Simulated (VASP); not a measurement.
# Pd (P6_3/mmc) in VASP: single point with PBEsol

Aim: the single point of Pd with PBEsol.

Everything below comes from runs of VASP 6.6.1. Logs are shortened: lines on timing, memory, paths and dates and some standing lists are left out, and cuts for length are marked.

### Step 1. The cell of the first run

Symmetry: P6_3/mmc, No. 194, hexagonal system. The conventional cell has a = 2.719 Å, b = 2.719 Å, c = 4.567 Å, α = 90.00°, β = 90.00°, γ = 120.00°. Pd (site symmetry -6m2) has 12 Pd at 2.72 to 2.77 Å within 3.6 Å.

This isn't the form of Pd at room conditions, which is fcc.

### Step 2. Single point, PBEsol

File INCAR:

```
PREC = Accurate
ENCUT = 500
EDIFF = 1E-6
ISMEAR = 0
SIGMA = 0.1
LREAL = False
LASPH = True
NELM = 120
ALGO = Normal
ISIF = 2
LWAVE = False
LCHARG = True
GGA = PS
LELF = True
LVHAR = True
NBANDS = 17
GGA_COMPAT = False
```

File KPOINTS:

```
regular mesh
0
Gamma
  27 27 14
```

File POSCAR:

```
Pd
1.0
    2.7189618503      0.0000000000      0.0000000000
   -1.3594809252      2.3546900343      0.0000000000
    0.0000000000      0.0000000000      4.5667876571
Pd
2
Direct
    0.3333333333      0.6666666667      0.2500000000
    0.6666666667      0.3333333333      0.7500000000
```

Potentials or basis: VASP PAW PBE potentials, release 64 (Pd).

Run with:

```
cat potpaw_PBE.64/Pd/POTCAR > POTCAR
mpirun -np 1 vasp_std > vasp.out
```

OUTCAR:

```text
PREC = Accurate
   ENCUT = 500
   EDIFF = 1E-6
   ISMEAR = 0
   LREAL = False
   LASPH = True
   NELM = 120
   ISIF = 2
   GGA = PS

 ion  position               nearest neighbor table
   1  0.333  0.667  0.250-   2 2.77   2 2.77   2 2.77   2 2.77   2 2.77   2 2.77
   2  0.667  0.333  0.750-   1 2.77   1 2.77   1 2.77   1 2.77   1 2.77   1 2.77

  LATTYP: Found a hexagonal cell.
 ALAT       =     2.7189618503
 C/A-ratio  =     1.6796071106

  Lattice vectors:

 A1 = (   2.7189618503,   0.0000000000,   0.0000000000)
 A2 = (  -1.3594809252,   2.3546900343,   0.0000000000)
 A3 = (   0.0000000000,   0.0000000000,   4.5667876571)

Analysis of symmetry for initial positions (statically):
=====================================================================
 Subroutine PRICEL returns:
 Original cell was already a primitive cell.

 Routine SETGRP: Setting up the symmetry group for a
 hexagonal supercell.

 Subroutine GETGRP returns: Found 24 space group operations
 (whereof 12 operations were pure point group operations)
 out of a pool of 24 trial point group operations.

The static configuration has the point symmetry D_3d.
 The point group associated with its full space group is D_6h.

Analysis of symmetry for dynamics (positions and initial velocities):
=====================================================================
 Subroutine PRICEL returns:
 Original cell was already a primitive cell.

 Routine SETGRP: Setting up the symmetry group for a
 hexagonal supercell.

 Subroutine GETGRP returns: Found 24 space group operations
 (whereof 12 operations were pure point group operations)
 out of a pool of 24 trial point group operations.

The dynamic configuration has the point symmetry D_3d.
 The point group associated with its full space group is D_6h.

 Subroutine INISYM returns: Found 24 space group operations
 (whereof 12 operations are pure point group operations),
 and found     1 'primitive' translations

----------------------------------------------------------------------------------------

                                     Primitive cell

  volume of cell :      29.2380

  direct lattice vectors                    reciprocal lattice vectors
     2.718961850  0.000000000  0.000000000     0.367787433  0.212342174  0.000000000
    -1.359480925  2.354690034  0.000000000     0.000000000  0.424684347  0.000000000
     0.000000000  0.000000000  4.566787657     0.000000000  0.000000000  0.218972301

  length of vectors
     2.718961850  2.718961850  4.566787657     0.424684347  0.424684347  0.218972301

  position of ions in fractional coordinates (direct lattice)
     0.333333333  0.666666667  0.250000000
     0.666666667  0.333333333  0.750000000

  ion indices of the primitive-cell ions
   primitive index   ion index
                 1           1
                 2           2

----------------------------------------------------------------------------------------

 KPOINTS: regular mesh

Automatic generation of k-mesh.
 Grid dimensions read from file:
 generate k-points for:   27   27   14

 Generating k-lattice:

  Cartesian coordinates                     Fractional coordinates (reciprocal lattice)
     0.013621757  0.007864525  0.000000000     0.037037037  0.000000000  0.000000000
     0.000000000  0.015729050  0.000000000     0.000000000  0.037037037  0.000000000
     0.000000000  0.000000000  0.015640879     0.000000000  0.000000000  0.071428571

  Length of vectors
     0.015729050  0.015729050  0.015640879

  Shift w.r.t. Gamma in fractional coordinates (k-lattice)
     0.000000000  0.000000000  0.000000000

 Subroutine IBZKPT returns following result:
 ===========================================

 Found    600 irreducible k-points:

 Following reciprocal coordinates:
            Coordinates               Weight
  0.000000  0.000000  0.000000      1.000000
  0.037037  0.000000  0.000000      6.000000
  0.074074  0.000000  0.000000      6.000000
  0.111111  0.000000  0.000000      6.000000
  0.148148 -0.000000  0.000000      6.000000
  0.185185  0.000000  0.000000      6.000000
[... 16 lines left out ...]
  0.333333  0.037037  0.000000     12.000000
  0.370370  0.037037  0.000000     12.000000
 [... further k-points ...]
   k-points           NKPTS =    600   k-points in BZ     NKDIM =    600   number of bands    NBANDS=     17
   number of dos      NEDOS =    301   number of ions     NIONS =      2
   total plane-waves  NPLWV =  14400
   dimension x,y,z NGX =    20 NGY =   20 NGZ =   36
   dimension x,y,z NGXF=    40 NGYF=   40 NGZF=   72
   ions per type =               2
   NGX,Y,Z   is equivalent  to a cutoff of  12.23, 12.23, 13.11 a.u.
   NGXF,Y,Z  is equivalent  to a cutoff of  24.46, 24.46, 26.21 a.u.
 SYSTEM =  unknown system
   PREC   = accura    normal or accurate (medium, high low for compatibility)
   ISTART =      0    job   : 0-new  1-cont  2-samecut
   ICHARG =      2    charge: 1-file 2-atom 10-const
   ISPIN  =      1    spin polarized calculation?
   LNONCOLLINEAR =      F non collinear calculations
   LSORBIT =      F    spin-orbit coupling
   LASPH  =      T    aspherical Exc in radial PAW
   ENCUT  =  500.0 eV  36.75 Ry    6.06 a.u.   4.96  4.96  8.33*2*pi/ulx,y,z
   NELM   =    120;   NELMIN=  2; NELMDL= -5     # of ELM steps
   EDIFF  = 0.1E-05   stopping-criterion for ELM
   LREAL  =      F    real-space projection
   EDIFFG = 0.1E-04   stopping-criterion for IOM
   NSW    =      0    number of steps for IOM
   IBRION =     -1    ionic relax: 0-MD 1-quasi-New 2-CG
   NFREE  =      0    steps in history (QN), initial steepest desc. (CG)
   ISIF   =      2    stress and relaxation
   ISYM   =      2    0-nonsym 1-usesym 2-fastsym
   POTIM  = 0.5000    time-step for ionic-motion
   TEBEG  =    0.0;   TEEND  =   0.0 temperature during run
   PSTRESS=    0.0 pullay stress
   NELECT =      20.0000    total number of electrons
   NUPDOWN=      -1.0000    fix difference up-down
   EMIN   =  10.00;   EMAX   =-10.00  energy-range for DOS
   EFERMI =   0.00;   METHOD = LEGACY
   ISMEAR =     0;   SIGMA  =   0.10  broadening in eV -4-tet -1-fermi 0-gaus
   EFERMI_NEDOS =   21; number of points for ismear=-14 and -15
   IALGO  =     38    algorithm
   IMIX   =      4    mixing-type and parameters
     AMIX     =   0.40;   BMIX     =  1.00
     AMIX_MAG =   1.60;   BMIX_MAG =  1.00
  volume/ion in A,a.u.               =      14.62        98.65
  Fermi-wavevector in a.u.,A,eV,Ry     =   1.442455  2.725845 28.309321  2.080676
  Thomas-Fermi vector in A             =   2.560973
   LORBIT       =      0    0 simple, 1 ext, 2 COOP (PROOUT), +10 PAW based schemes
   GGA     = PS    functional components
   LHFCALC =     F    Hartree Fock is set to
   AEXX    =    0.0000 exact exchange contribution
   IVDW    =     0    specifies the selected vdW correction
   LEPSILON=     F    determine dielectric tensor
   LRPA    =     F    only Hartree local field effects (RPA)
 non-spin polarized calculation
 Gauss-broadening in eV      SIGMA  =   0.10
  energy-cutoff  :      500.00
  volume of cell :       29.24
 maximum number of plane-waves:       768
 NGX is ok and might be reduce to    20

 number of electron      19.9999998 magnetization

 Free energy of the ion-electron system (eV)
  ---------------------------------------------------
  ext. energy  EPLUGINS =         0.00000000
  ---------------------------------------------------
  free energy    TOTEN  =       -11.85923624 eV

  energy without entropy =      -11.83289355  energy(sigma->0) =      -11.84606490

 E-fermi :   9.7798     XC(G=0): -13.4334

 val. band max:        9.7796066908   @ k =   0.3704   0.0370   0.0000
 cond. band min:       9.7804653574   @ k =   0.4444   0.0000   0.3571
 fundamental gap:      0.0008586666
 Fermi energy:         9.7797984084

 k-point     1 :       0.0000    0.0000    0.0000
  band No.  band energies     occupation
      1       2.4622      2.00000
      2       4.3390      2.00000
      3       6.7134      2.00000
      4       6.9684      2.00000
      5       6.9684      2.00000
      6       7.3200      2.00000
[... 9 lines left out ...]
     16      29.3607      0.00000
     17      32.3750      0.00000

 k-point     2 :       0.0370    0.0000    0.0000
  band No.  band energies     occupation
      1       2.5084      2.00000
      2       4.3734      2.00000
      3       6.6903      2.00000
      4       6.9860      2.00000
      5       6.9998      2.00000
      6       7.3028      2.00000
[... 9 lines left out ...]
     16      29.3596      0.00000
     17      31.9926      0.00000

 k-point     3 :       0.0741    0.0000    0.0000
  band No.  band energies     occupation
      1       2.6451      2.00000
      2       4.4730      2.00000
      3       6.6223      2.00000
      4       7.0383      2.00000
      5       7.0934      2.00000
      6       7.2582      2.00000
[... 9 lines left out ...]
     16      29.2620      0.00000
     17      31.2168      0.00000

 k-point     4 :       0.1111    0.0000    0.0000
  band No.  band energies     occupation
      1       2.8667      2.00000
      2       4.6263      2.00000
      3       6.5203      2.00000
      4       7.0842      2.00000
      5       7.2395      2.00000
      6       7.2464      2.00000
[... 9 lines left out ...]
     16      28.9444      0.00000
     17      30.2559      0.00000

 k-point     5 :       0.1481   -0.0000    0.0000
  band No.  band energies     occupation
      1       3.1626      2.00000
      2       4.8093      2.00000
      3       6.4095      2.00000
      4       7.0263      2.00000
      5       7.3254      2.00000
      6       7.3610      2.00000
[... 9 lines left out ...]
     16      29.1169      0.00000
     17      29.3012      0.00000

 k-point     6 :       0.1852    0.0000    0.0000
  band No.  band energies     occupation
      1       3.5147      2.00000
      2       4.9790      2.00000
      3       6.3316      2.00000
      4       6.9019      2.00000
      5       6.9398      2.00000
      6       7.5727      2.00000
[... 9 lines left out ...]
     16      28.9233      0.00000
     17      29.0907      0.00000

 k-point     7 :       0.2222    0.0000    0.0000
  band No.  band energies     occupation
      1       3.8930      2.00000
      2       5.0750      2.00000
      3       6.3408      2.00000
      4       6.4961      2.00000
      5       6.8799      2.00000
      6       7.5974      2.00000
[... 9 lines left out ...]
     16      28.2774      0.00000
     17      29.1205      0.00000

 k-point     8 :       0.2593    0.0000    0.0000
  band No.  band energies     occupation
      1       4.2507      2.00000
      2       5.0655      2.00000
      3       6.1276      2.00000
      4       6.4622      2.00000
      5       6.8850      2.00000
      6       7.4742      2.00000
[... 9 lines left out ...]
     16      27.4305      0.00000
     17      29.0557      0.00000
[... 203 lines left out ...]
      1       3.7344      2.00000
      2       5.0660      2.00000
      3       6.2863      2.00000
      4       6.6818      2.00000
      5       6.9116      2.00000
      6       7.5817      2.00000
[... 9 lines left out ...]
     16      28.6921      0.00000
     17      29.5235      0.00000

 k-point    20 :       0.2222    0.0370    0.0000
  band No.  band energies     occupation
      1       4.1102      2.00000
      2       5.1110      2.00000
      3       6.2978      2.00000
      4       6.3428      2.00000
      5       6.8797      2.00000
      6       7.4578      2.00000
[... 9 lines left out ...]
     16      27.8428      0.00000
     17      29.4042      0.00000

 k-point    21 :       0.2593    0.0370    0.0000
  band No.  band energies     occupation
      1       4.4365      2.00000
      2       5.0592      2.00000
      3       5.9554      2.00000
      4       6.5060      2.00000
      5       6.9269      2.00000
      6       7.3429      2.00000
[... 9 lines left out ...]
     16      27.0269      0.00000
     17      28.8705      0.00000

 k-point    22 :       0.2963    0.0370    0.0000
  band No.  band energies     occupation
      1       4.6469      2.00000
      2       4.9728      2.00000
      3       5.6600      2.00000
      4       6.7432      2.00000
      5       7.0577      2.00000
      6       7.2417      2.00000
[... 9 lines left out ...]
     16      26.2495      0.00000
     17      27.8065      0.00000

 k-point    23 :       0.3333    0.0370    0.0000
  band No.  band energies     occupation
      1       4.6883      2.00000
      2       4.9317      2.00000
      3       5.4149      2.00000
      4       7.0187      2.00000
      5       7.1578      2.00000
      6       7.2438      2.00000
[... 9 lines left out ...]
     16      25.5067      0.00000
     17      26.5294      0.00000

 k-point    24 :       0.3704    0.0370    0.0000
  band No.  band energies     occupation
      1       4.6204      2.00000
      2       4.9306      2.00000
      3       5.2224      2.00000
      4       7.0937      2.00000
      5       7.2609      2.00000
      6       7.3158      2.00000
[... 9 lines left out ...]
     16      24.8036      0.00000
     17      25.2628      0.00000

 [... further k-points ...]

------------------------ aborting loop because EDIFF is reached ----------------------------------------

  FORCE on cell =-STRESS in cart. coord.  units (eV):
  Direction    XX          YY          ZZ          XY          YZ          ZX
  --------------------------------------------------------------------------------------
  -------------------------------------------------------------------------------------
  Total       -0.0395687     -0.0395687     -0.0845032      0.0000000      0.0000000      0.0000000
  in kB       -2.1682774     -2.1682774     -4.6305894      0.0000000      0.0000000      0.0000000
  external PRESSURE =      -2.9890481 kB  Pullay stress =       0.0000000 kB

 VOLUME and BASIS-vectors are now :
 -----------------------------------------------------------------------------
  energy-cutoff  :      500.00
  volume of cell :       29.24
      direct lattice vectors                 reciprocal lattice vectors
     2.718961850  0.000000000  0.000000000     0.367787433  0.212342174  0.000000000
    -1.359480925  2.354690034  0.000000000     0.000000000  0.424684347  0.000000000
     0.000000000  0.000000000  4.566787657     0.000000000  0.000000000  0.218972301

 POSITION                                       TOTAL-FORCE (eV/Angst)
 -----------------------------------------------------------------------------------
     -0.00000      1.56979      1.14170         0.000000     -0.000000      0.000000
      1.35948      0.78490      3.42509        -0.000000      0.000000      0.000000
 -----------------------------------------------------------------------------------
    total drift:                               -0.000000      0.000000     -0.000000

  FREE ENERGIE OF THE ION-ELECTRON SYSTEM (eV)
  ---------------------------------------------------
  free  energy   TOTEN  =       -11.8592362432 eV

  energy  without entropy=      -11.8328935498  energy(sigma->0) =      -11.84606490
```

It took 3.6 min on 1 thread of Intel Xeon 8481C, shared host; peak memory 0.34 GiB.

What came out:

* Free energy: -11.8592 eV
* Pressure: -0.3 GPa
* Band gap on the k mesh: zero (bands 10 and 11 overlap by 0.93 eV)

Caveat: the PAW data sets were made with another functional, which shifts forces and pressure a little.
